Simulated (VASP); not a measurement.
# Si2W (I4/mmm) in VASP: a series of runs, part 2 of 2

VASP 6.6.1. Earlier steps stand in the parts before.

## 3. Single point, PBEsol (biaxial strain in the a-b plane: -4.5 %, then relaxed in part)

Input file INCAR:

```
SYSTEM = Si2W
PREC = Accurate
ENCUT = 520
EDIFF = 1E-6
ISMEAR = 0
SIGMA = 0.1
LREAL = .FALSE.
LASPH = .TRUE.
NELM = 100
ALGO = Normal
ISIF = 2
LWAVE = .FALSE.
LCHARG = .FALSE.
GGA = PS
NBANDS = 31
```

Input file KPOINTS:

```
regular mesh
0
G
  12 12 6
  0 0 0
```

Input file POSCAR:

```
Si2W
1.0
    3.0583870818      0.0000000000      0.0000000000
    0.0000000000      3.0583870818      0.0000000000
    0.0000000000      0.0000000000      7.9782784356
Si W
4 2
Direct
    0.0000000000      0.0000000000      0.3332866281
    0.5000000000      0.5000000000      0.1667133719
    0.5000000000      0.5000000000      0.8332866281
    0.0000000000      0.0000000000      0.6667133719
    0.0000000000      0.0000000000      0.0000000000
    0.5000000000      0.5000000000      0.5000000000
```

Potentials or basis: VASP PAW PBE potentials, release 64 (Si, W_sv).

The run is started by

```
cat potpaw_PBE.64/Si/POTCAR potpaw_PBE.64/W_sv/POTCAR > POTCAR
mpirun -np 1 vasp_std > vasp.out
```

OUTCAR:

```text
SYSTEM = Si2W
   PREC = Accurate
   ENCUT = 520
   EDIFF = 1E-6
   ISMEAR = 0
   LREAL = .FALSE.
   LASPH = .TRUE.
   NELM = 100
   ISIF = 2
   GGA = PS

 ion  position               nearest neighbor table
   1  0.000  0.000  0.333-   2 2.54   2 2.54   2 2.54   2 2.54   6 2.54   6 2.54   6 2.54   6 2.54
                             5 2.66   4 2.66
   2  0.500  0.500  0.167-   1 2.54   1 2.54   1 2.54   1 2.54   5 2.54   5 2.54   5 2.54   5 2.54
                             6 2.66   3 2.66
   3  0.500  0.500  0.833-   4 2.54   4 2.54   4 2.54   4 2.54   5 2.54   5 2.54   5 2.54   5 2.54
                             6 2.66   2 2.66
   4  0.000  0.000  0.667-   3 2.54   3 2.54   3 2.54   3 2.54   6 2.54   6 2.54   6 2.54   6 2.54
                             5 2.66   1 2.66
[... 1045 lines left out ...]
  Total       13.3344026     13.3344026      0.2002984      0.0000000      0.0000000      0.0000000
  in kB      286.2793710    286.2793710      4.3002528      0.0000000      0.0000000      0.0000000
  external PRESSURE =     192.2863316 kB  Pullay stress =       0.0000000 kB

 VOLUME and BASIS-vectors are now :
 -----------------------------------------------------------------------------
  energy-cutoff  :      520.00
  volume of cell :       74.63
      direct lattice vectors                 reciprocal lattice vectors
     3.058387082  0.000000000  0.000000000     0.326969731  0.000000000  0.000000000
     0.000000000  3.058387082  0.000000000     0.000000000  0.326969731  0.000000000
     0.000000000  0.000000000  7.978278436     0.000000000  0.000000000  0.125340323

 POSITION                                       TOTAL-FORCE (eV/Angst)
 -----------------------------------------------------------------------------------
      0.00000      0.00000      2.65905        -0.000000     -0.000000     -0.011022
      1.52919      1.52919      1.33009         0.000000      0.000000      0.011022
      1.52919      1.52919      6.64819        -0.000000     -0.000000     -0.011022
      0.00000      0.00000      5.31922         0.000000      0.000000      0.011022
      0.00000      0.00000      0.00000        -0.000000     -0.000000      0.000000
      1.52919      1.52919      3.98914         0.000000      0.000000      0.000000
 -----------------------------------------------------------------------------------
    total drift:                                0.000000      0.000000     -0.000000

  FREE ENERGIE OF THE ION-ELECTRON SYSTEM (eV)
  ---------------------------------------------------
  free  energy   TOTEN  =       -52.6695911310 eV

  energy  without entropy=      -52.6636904741  energy(sigma->0) =      -52.66664080
```

It took 99 s on 1 thread of AMD EPYC 9R45 (Zen 5), shared host; peak memory 0.3 GiB.

Results:

```
Free energy            : -52.6696 eV
Pressure               : 19.2 GPa
Largest force          : 0.011 eV/Å
Band gap on the k mesh : zero (bands 22 and 23 overlap by 1.53 eV)
```

Forces in eV/Å, atoms in the order of the input:
```
Si   0.000  0.000 -0.011
Si   0.000  0.000  0.011
Si   0.000  0.000 -0.011
Si   0.000  0.000  0.011
W    0.000  0.000  0.000
W    0.000  0.000  0.000
```

Stress tensor (GPa, compression positive):
```
28.63  0.00  0.00
 0.00 28.63  0.00
 0.00  0.00  0.43
```

Caveat: the cell differs from its parent crystal (biaxial strain in the a-b plane: -4.5 %, then relaxed in part); the stress differs along the axes, from 0 to 29 GPa; the PAW data sets were made with another functional, which shifts forces and pressure a little; spin-orbit coupling is left out, which moves the levels of the heavy elements.

## 4. Single point, PBEsol (biaxial strain in the a-b plane: -4.5 %)

Input file INCAR:

```
SYSTEM = Si2W
ALGO = Normal
EDIFF = 1E-6
ENCUT = 520
GGA = PS
ISIF = 2
ISMEAR = 0
LASPH = .TRUE.
LCHARG = .FALSE.
LREAL = .FALSE.
LWAVE = .FALSE.
NBANDS = 31
NELM = 80
PREC = Accurate
SIGMA = 0.1
```

Input file KPOINTS:

```
k-points
0
G
  12 12 6
  0 0 0
```

Input file POSCAR:

```
Si2W
1.0
    3.0583870818      0.0000000000      0.0000000000
    0.0000000000      3.0583870818      0.0000000000
    0.0000000000      0.0000000000      8.0267573068
Si W
4 2
Direct
    0.0000000000      0.0000000000      0.3337786396
    0.5000000000      0.5000000000      0.1662213604
    0.5000000000      0.5000000000      0.8337786396
    0.0000000000      0.0000000000      0.6662213604
    0.0000000000      0.0000000000      0.0000000000
    0.5000000000      0.5000000000      0.5000000000
```

The run is started by

```
cat potpaw_PBE.64/Si/POTCAR potpaw_PBE.64/W_sv/POTCAR > POTCAR
mpirun -np 1 vasp_std > vasp.out
```

Run time: 91 s. Hardware: 1 thread of AMD EPYC 9R45 (Zen 5), shared host; peak memory 0.3 GiB.

The run converged. Its results:

```
Free energy            : -52.6659 eV
Pressure               : 17.5 GPa
Largest force          : 0.070 eV/Å
Band gap on the k mesh : zero (bands 22 and 23 overlap by 1.53 eV)
```

Forces in eV/Å, atoms in the order of the input:
```
Si   0.000  0.000 -0.070
Si   0.000  0.000  0.070
Si   0.000  0.000 -0.070
Si   0.000  0.000  0.070
W    0.000  0.000  0.000
W    0.000  0.000  0.000
```

Stress tensor (GPa, compression positive):
```
27.62  0.00  0.00
 0.00 27.62  0.00
 0.00  0.00 -2.65
```

Levels at points of the mesh, in eV from the Fermi level:
```csv
k point,band 19,band 20,band 21,band 22,band 23,band 24,band 25,band 26
"(0.00, 0.00, 0.00)",-0.72,-0.72,-0.43,-0.43,1.07,1.21,2.54,3.33
"(0.50, 0.00, 0.00)",-2.66,-2.66,-0.57,-0.57,1.68,1.68,3.64,3.64
"(0.50, 0.50, 0.00)",-4.19,-4.19,-1.73,-1.73,2.24,2.24,3.04,3.04
"(0.00, 0.00, 0.50)",-2.23,-2.23,1.14,1.14,1.83,1.83,1.83,1.83
"(0.50, 0.00, 0.50)",-2.69,-2.69,-0.40,-0.40,3.24,3.24,3.26,3.26
"(0.50, 0.50, 0.50)",-2.87,-2.87,-2.87,-2.87,-0.28,-0.28,3.64,3.64
```

Caveat: the cell differs from its parent crystal (biaxial strain in the a-b plane: -4.5 %); the stress differs along the axes, from -3 to 28 GPa; the PAW data sets were made with another functional, which shifts forces and pressure a little; spin-orbit coupling is left out, which moves the levels of the heavy elements.

## 5. Single point, PBEsol (biaxial strain in the a-b plane: -3.0 %, then relaxed in part)

Input file INCAR:

```
SYSTEM = Si2W
  ALGO = Normal
  EDIFF = 1E-7
  ENCUT = 520
  GGA = PS
  ISIF = 2
  ISMEAR = 0
  LASPH = .True.
  LCHARG = .False.
  LREAL = .False.
  LWAVE = .False.
  NBANDS = 31
  NELM = 100
  PREC = Accurate
  SIGMA = 0.1
```

Input file KPOINTS:

```
k-points
0
Gamma
  12 12 6
  0 0 0
```

POSCAR, as its differences from that of step 4:

```diff
@@ -2,5 +2,5 @@
 1.0
-    3.0583870818      0.0000000000      0.0000000000
-    0.0000000000      3.0583870818      0.0000000000
-    0.0000000000      0.0000000000      8.0267573068
+    3.1064245753      0.0000000000      0.0000000000
+    0.0000000000      3.1064245753      0.0000000000
+    0.0000000000      0.0000000000      7.9151558460
 Si W
```

The run is started by

```
cat potpaw_PBE.64/Si/POTCAR potpaw_PBE.64/W_sv/POTCAR > POTCAR
mpirun -np 1 vasp_std > vasp.out
```

Run time: 1.7 min. Hardware: 1 thread of AMD EPYC 9R45 (Zen 5), shared host; peak memory 0.29 GiB.

The run converged. Its results:

```yaml
Free_energy: -53.0128 eV
Pressure: 12.4 GPa
Largest_force: 0.011 eV/Å
Band_gap_on_the_k_mesh: zero (bands 22 and 23 overlap by 1.30 eV)
```

Forces in eV/Å, atoms in the order of the input:
```
Si   0.000  0.000 -0.011
Si   0.000  0.000  0.011
Si   0.000  0.000 -0.011
Si   0.000  0.000  0.011
W    0.000  0.000  0.000
W    0.000  0.000  0.000
```

Stress tensor (GPa, compression positive):
```
18.34  0.00  0.00
 0.00 18.34  0.00
 0.00  0.00  0.37
```

Levels at points of the mesh, in eV from the Fermi level:
```tsv
k point	band 19	band 20	band 21	band 22	band 23	band 24	band 25	band 26
(0.00, 0.00, 0.00)	-0.68	-0.68	-0.64	-0.64	0.86	1.02	2.59	3.27
(0.50, 0.00, 0.00)	-2.76	-2.76	-0.68	-0.68	1.85	1.85	3.36	3.36
(0.50, 0.50, 0.00)	-3.90	-3.90	-1.76	-1.76	2.47	2.47	3.37	3.37
(0.00, 0.00, 0.50)	-2.32	-2.32	0.94	0.94	1.72	1.72	1.72	1.72
(0.50, 0.00, 0.50)	-2.80	-2.80	-0.48	-0.48	3.04	3.04	3.10	3.10
(0.50, 0.50, 0.50)	-2.74	-2.74	-2.74	-2.74	-0.14	-0.14	3.40	3.40
```

Caveat: the cell differs from its parent crystal (biaxial strain in the a-b plane: -3.0 %, then relaxed in part); the stress differs along the axes, from 0 to 18 GPa; the PAW data sets were made with another functional, which shifts forces and pressure a little; spin-orbit coupling is left out, which moves the levels of the heavy elements.

## 6. Summary

```tsv
cell	k mesh	gap on the mesh (eV)	pressure (GPa)	largest force (eV/Å)
a = 4.517 Å, angles 138.5, 138.5, 60.2°, 3 atoms, atomic positions A	18 × 18 × 18	none	0.3	-
a = 3.058, b = 3.058, c = 7.978 Å, 6 atoms, atomic positions B	12 × 12 × 6	none	19.2	0.01
a = 3.058, b = 3.058, c = 8.027 Å, 6 atoms, atomic positions C	12 × 12 × 6	none	17.5	0.07
a = 3.106, b = 3.106, c = 7.915 Å, 6 atoms, atomic positions C	12 × 12 × 6	none	12.4	0.01
```

Alike in all rows: task single point; level PBEsol; potentials or basis VASP PAW PBE potentials, release 64 (Si, W_sv); no spin polarisation; cutoff (eV) 520; smearing gaussian 0.1 eV.

Caveats: the PAW data sets were made with another functional, which shifts forces and pressure a little; spin-orbit coupling is left out, which moves the levels of the heavy elements; the stress differs along the axes, from 0 to 29 GPa (at least some runs); the stress differs along the axes, from -3 to 28 GPa (at least some runs); the stress differs along the axes, from 0 to 18 GPa (at least some runs).

Total energies depend on the potentials used, so only differences within one code and one set of settings carry meaning.
